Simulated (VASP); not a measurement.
# MgTe (F-43m) in VASP: single point with LDA

Aim: the single point of MgTe with LDA.

Program: VASP 6.6.1. These are calculated values, not measurements. Logs are shortened: lines on timing, memory, paths and dates and some standing lists are left out, and cuts for length are marked.

## (1) The cell of the first run

The structure is cubic, space group F-43m (No. 216). The conventional cell has a = 6.464 Å, b = 6.464 Å, c = 6.464 Å, α = 90.00°, β = 90.00°, γ = 90.00°. Within 3.7 Å of Mg (site symmetry -43m) lie 4 Te at 2.80 Å. Te (site symmetry -43m) has 4 Mg at 2.80 Å within 3.7 Å.

## (2) Single point, LDA

Contents of INCAR:

```
  PREC = Accurate
  ENCUT = 600
  EDIFF = 1E-6
  ISMEAR = -1
  SIGMA = 0.05
  LREAL = F
  LASPH = T
  NELM = 120
  ALGO = Normal
  ISIF = 2
  LWAVE = F
  LCHARG = F
  GGA = CA
  NBANDS = 46
  GGA_COMPAT = F
```

Contents of KPOINTS:

```
Automatic mesh
0
Gamma
  2 2 2
```

Contents of POSCAR:

```
MgTe
1.0
    0.0000000000      6.4639976400      6.4639976400
    6.4639976400      0.0000000000      6.4639976400
    6.4639976400      6.4639976400      0.0000000000
Mg Te
8 8
Direct
    0.0000000000      0.0000000000      0.0000000000
    0.0000000000      0.0000000000      0.5000000000
    0.0000000000      0.5000000000      0.0000000000
    0.0000000000      0.5000000000      0.5000000000
    0.5000000000      0.0000000000      0.0000000000
    0.5000000000      0.0000000000      0.5000000000
    0.5000000000      0.5000000000      0.0000000000
    0.5000000000      0.5000000000      0.5000000000
    0.3750000000      0.3750000000      0.3750000000
    0.3750000000      0.3750000000      0.8750000000
    0.3750000000      0.8750000000      0.3750000000
    0.3750000000      0.8750000000      0.8750000000
    0.8750000000      0.3750000000      0.3750000000
    0.8750000000      0.3750000000      0.8750000000
    0.8750000000      0.8750000000      0.3750000000
    0.8750000000      0.8750000000      0.8750000000
```

Potentials or basis: VASP PAW LDA potentials, release 64 (Mg, Te).

Launch:

```bash
$ cat potpaw_LDA.64/Mg/POTCAR potpaw_LDA.64/Te/POTCAR > POTCAR
$ mpirun -np 1 vasp_std > vasp.out
```

OUTCAR:

```text
PREC = Accurate
   ENCUT = 600
   EDIFF = 1E-6
   ISMEAR = -1
   LREAL = F
   LASPH = T
   NELM = 120
   ISIF = 2
   GGA = CA

 ion  position               nearest neighbor table
   1  0.000  0.000  0.000-  12 2.80  14 2.80  15 2.80  16 2.80
   2  0.000  0.000  0.500-  11 2.80  13 2.80  15 2.80  16 2.80
   3  0.000  0.500  0.000-  10 2.80  13 2.80  14 2.80  16 2.80
   4  0.000  0.500  0.500-   9 2.80  13 2.80  14 2.80  15 2.80
   5  0.500  0.000  0.000-  10 2.80  11 2.80  12 2.80  16 2.80
   6  0.500  0.000  0.500-   9 2.80  11 2.80  12 2.80  15 2.80
[... 8 lines left out ...]
  15  0.875  0.875  0.375-   1 2.80   2 2.80   4 2.80   6 2.80
  16  0.875  0.875  0.875-   1 2.80   2 2.80   3 2.80   5 2.80

  LATTYP: Found a face centered cubic cell.
 ALAT       =    12.9279952800

  Lattice vectors:

 A1 = (   0.0000000000,   6.4639976400,   6.4639976400)
 A2 = (   6.4639976400,   0.0000000000,   6.4639976400)
 A3 = (   6.4639976400,   6.4639976400,   0.0000000000)

Analysis of symmetry for initial positions (statically):
=====================================================================
 Subroutine PRICEL returns following result:

  LATTYP: Found a face centered cubic cell.
 ALAT       =     6.4639976400

  Lattice vectors:

 A1 = (   0.0000000000,   3.2319988200,   3.2319988200)
 A2 = (   3.2319988200,   0.0000000000,   3.2319988200)
 A3 = (   3.2319988200,   3.2319988200,   0.0000000000)

   8 primitive cells build up your supercell.

 Routine SETGRP: Setting up the symmetry group for a
 face centered cubic supercell.

 Subroutine GETGRP returns: Found 24 space group operations
 (whereof 24 operations were pure point group operations)
 out of a pool of 48 trial point group operations.

The static configuration has the point symmetry T_d .

Analysis of symmetry for dynamics (positions and initial velocities):
=====================================================================
 Subroutine PRICEL returns following result:

  LATTYP: Found a face centered cubic cell.
 ALAT       =     6.4639976400

  Lattice vectors:

 A1 = (   0.0000000000,   3.2319988200,   3.2319988200)
 A2 = (   3.2319988200,   0.0000000000,   3.2319988200)
 A3 = (   3.2319988200,   3.2319988200,   0.0000000000)

   8 primitive cells build up your supercell.

 Routine SETGRP: Setting up the symmetry group for a
 face centered cubic supercell.

 Subroutine GETGRP returns: Found 24 space group operations
 (whereof 24 operations were pure point group operations)
 out of a pool of 48 trial point group operations.

The dynamic configuration has the point symmetry T_d .

 Subroutine INISYM returns: Found 24 space group operations
 (whereof 24 operations are pure point group operations),
 and found     8 'primitive' translations

----------------------------------------------------------------------------------------

                                     Primitive cell

  volume of cell :      67.5217

  direct lattice vectors                    reciprocal lattice vectors
     0.000000000  3.231998820  3.231998820    -0.154703027  0.154703027  0.154703027
     3.231998820  0.000000000  3.231998820     0.154703027 -0.154703027  0.154703027
     3.231998820  3.231998820  0.000000000     0.154703027  0.154703027 -0.154703027

  length of vectors
     4.570736565  4.570736565  4.570736565     0.267953502  0.267953502  0.267953502

  position of ions in fractional coordinates (direct lattice)
     0.000000000  0.000000000  0.000000000
     0.750000000  0.750000000  0.750000000

  ion indices of the primitive-cell ions
   primitive index   ion index
                 1           1
                 2          16

----------------------------------------------------------------------------------------

 KPOINTS: Automatic mesh

Automatic generation of k-mesh.
 Grid dimensions read from file:
 generate k-points for:    2    2    2

 Generating k-lattice:

  Cartesian coordinates                     Fractional coordinates (reciprocal lattice)
    -0.038675757  0.038675757  0.038675757     0.500000000  0.000000000  0.000000000
     0.038675757 -0.038675757  0.038675757     0.000000000  0.500000000  0.000000000
     0.038675757  0.038675757 -0.038675757     0.000000000  0.000000000  0.500000000

  Length of vectors
     0.066988376  0.066988376  0.066988376

  Shift w.r.t. Gamma in fractional coordinates (k-lattice)
     0.000000000  0.000000000  0.000000000

 Subroutine IBZKPT returns following result:
 ===========================================

 Found      3 irreducible k-points:

 Following reciprocal coordinates:
            Coordinates               Weight
  0.000000  0.000000  0.000000      1.000000
  0.500000  0.000000  0.000000      4.000000
  0.500000  0.500000  0.000000      3.000000
   k-points           NKPTS =      3   k-points in BZ     NKDIM =      3   number of bands    NBANDS=     46
   number of dos      NEDOS =    301   number of ions     NIONS =     16
   total plane-waves  NPLWV = 512000
   dimension x,y,z NGX =    80 NGY =   80 NGZ =   80
   dimension x,y,z NGXF=   160 NGYF=  160 NGZF=  160
   ions per type =               8   8
   NGX,Y,Z   is equivalent  to a cutoff of  14.55, 14.55, 14.55 a.u.
   NGXF,Y,Z  is equivalent  to a cutoff of  29.10, 29.10, 29.10 a.u.
 SYSTEM =  unknown system
   PREC   = accura    normal or accurate (medium, high low for compatibility)
   ISTART =      0    job   : 0-new  1-cont  2-samecut
   ICHARG =      2    charge: 1-file 2-atom 10-const
   ISPIN  =      1    spin polarized calculation?
   LNONCOLLINEAR =      F non collinear calculations
   LSORBIT =      F    spin-orbit coupling
   LASPH  =      T    aspherical Exc in radial PAW
   ENCUT  =  600.0 eV  44.10 Ry    6.64 a.u.  18.26 18.26 18.26*2*pi/ulx,y,z
   NELM   =    120;   NELMIN=  2; NELMDL= -5     # of ELM steps
   EDIFF  = 0.1E-05   stopping-criterion for ELM
   LREAL  =      F    real-space projection
   EDIFFG = 0.1E-04   stopping-criterion for IOM
   NSW    =      0    number of steps for IOM
   IBRION =     -1    ionic relax: 0-MD 1-quasi-New 2-CG
   NFREE  =      0    steps in history (QN), initial steepest desc. (CG)
   ISIF   =      2    stress and relaxation
   ISYM   =      2    0-nonsym 1-usesym 2-fastsym
   POTIM  = 0.5000    time-step for ionic-motion
   TEBEG  =    0.0;   TEEND  =   0.0 temperature during run
   PSTRESS=    0.0 pullay stress
   NELECT =      64.0000    total number of electrons
   NUPDOWN=      -1.0000    fix difference up-down
   EMIN   =  10.00;   EMAX   =-10.00  energy-range for DOS
   EFERMI =   0.00;   METHOD = LEGACY
   ISMEAR =    -1;   SIGMA  =   0.05  broadening in eV -4-tet -1-fermi 0-gaus
   EFERMI_NEDOS =   21; number of points for ismear=-14 and -15
   IALGO  =     38    algorithm
   IMIX   =      4    mixing-type and parameters
     AMIX     =   0.40;   BMIX     =  1.00
     AMIX_MAG =   1.60;   BMIX_MAG =  1.00
  volume/ion in A,a.u.               =      33.76       227.83
  Fermi-wavevector in a.u.,A,eV,Ry     =   0.804063  1.519460  8.796411  0.646518
  Thomas-Fermi vector in A             =   1.912049
   LORBIT       =      0    0 simple, 1 ext, 2 COOP (PROOUT), +10 PAW based schemes
   GGA     = CA    functional components
   LHFCALC =     F    Hartree Fock is set to
   AEXX    =    0.0000 exact exchange contribution
   IVDW    =     0    specifies the selected vdW correction
   LEPSILON=     F    determine dielectric tensor
   LRPA    =     F    only Hartree local field effects (RPA)
 non-spin polarized calculation
  energy-cutoff  :      600.00
  volume of cell :      540.17
 maximum number of plane-waves:     18102
 NGX is ok and might be reduce to    80

 number of electron      64.0000000 magnetization

 Free energy of the ion-electron system (eV)
  ---------------------------------------------------
  ext. energy  EPLUGINS =         0.00000000
  ---------------------------------------------------
  free energy    TOTEN  =       -58.07474058 eV

  energy without entropy =      -58.07474058  energy(sigma->0) =      -58.07474058

 E-fermi :   2.8616     XC(G=0):  -8.1332

 val. band max:        1.7254541921   @ k =   0.0000   0.0000   0.0000
 cond. band min:       3.9196325767   @ k =   0.0000   0.0000   0.0000
 fundamental gap:      2.1941783846
 Fermi energy:         2.8616324463

 k-point     1 :       0.0000    0.0000    0.0000
  band No.  band energies     occupation
      1      -8.5094      2.00000
      2      -7.9229      2.00000
      3      -7.9229      2.00000
      4      -7.9229      2.00000
      5      -7.9229      2.00000
      6      -7.7234      2.00000
[... 36 lines left out ...]
     43       5.1232      0.00000
     44       7.0824      0.00000

 k-point     2 :       0.5000    0.0000    0.0000
  band No.  band energies     occupation
      1      -8.2412      2.00000
      2      -8.2412      2.00000
      3      -7.8290      2.00000
      4      -7.8290      2.00000
      5      -7.8290      2.00000
      6      -7.8290      2.00000
[... 36 lines left out ...]
     43       6.8630      0.00000
     44       6.8630      0.00000

 k-point     3 :       0.5000    0.5000    0.0000
  band No.  band energies     occupation
      1      -8.1512      2.00000
      2      -8.1512      2.00000
      3      -7.9371      2.00000
      4      -7.9371      2.00000
      5      -7.9371      2.00000
      6      -7.9371      2.00000
[... 36 lines left out ...]
     43       7.2309      0.00000
     44       7.2362      0.00000
 [bands above 44 left out]

------------------------ aborting loop because EDIFF is reached ----------------------------------------

  FORCE on cell =-STRESS in cart. coord.  units (eV):
  Direction    XX          YY          ZZ          XY          YZ          ZX
  --------------------------------------------------------------------------------------
  -------------------------------------------------------------------------------------
  Total       -5.0373251     -5.0373251     -5.0373251      0.0000000     -0.0000000     -0.0000000
  in kB      -14.9409084    -14.9409084    -14.9409084      0.0000000     -0.0000000     -0.0000000
  external PRESSURE =     -14.9409084 kB  Pullay stress =       0.0000000 kB

 VOLUME and BASIS-vectors are now :
 -----------------------------------------------------------------------------
  energy-cutoff  :      600.00
  volume of cell :      540.17
      direct lattice vectors                 reciprocal lattice vectors
     0.000000000  6.463997640  6.463997640    -0.077351513  0.077351513  0.077351513
     6.463997640  0.000000000  6.463997640     0.077351513 -0.077351513  0.077351513
     6.463997640  6.463997640  0.000000000     0.077351513  0.077351513 -0.077351513

 POSITION                                       TOTAL-FORCE (eV/Angst)
 -----------------------------------------------------------------------------------
      0.00000      0.00000      0.00000         0.000000      0.000000      0.000000
      3.23200      3.23200      0.00000         0.000000      0.000000      0.000000
      3.23200      0.00000      3.23200         0.000000      0.000000      0.000000
      6.46400      3.23200      3.23200         0.000000      0.000000      0.000000
      0.00000      3.23200      3.23200         0.000000      0.000000      0.000000
      3.23200      6.46400      3.23200         0.000000      0.000000      0.000000
[... 8 lines left out ...]
      8.08000      8.08000     11.31200         0.000000     -0.000000     -0.000000
     11.31200     11.31200     11.31200        -0.000000     -0.000000     -0.000000
 -----------------------------------------------------------------------------------
    total drift:                               -0.000000     -0.000000     -0.000000

  FREE ENERGIE OF THE ION-ELECTRON SYSTEM (eV)
  ---------------------------------------------------
  free  energy   TOTEN  =       -58.0747405801 eV

  energy  without entropy=      -58.0747405798  energy(sigma->0) =      -58.07474058
```

It took 2.8 min on 1 thread of AMD EPYC 7R43 (Zen 3), shared host; peak memory 0.62 GiB.

Results:

| Item | Value |
| --- | --- |
| Free energy | -58.0747 eV |
| Pressure | -1.5 GPa |
| Band gap on the k mesh | 2.19 eV |

Caveat: the k points lie up to 0.42 Å⁻¹ apart; spin-orbit coupling is left out, which moves the levels of the heavy elements.
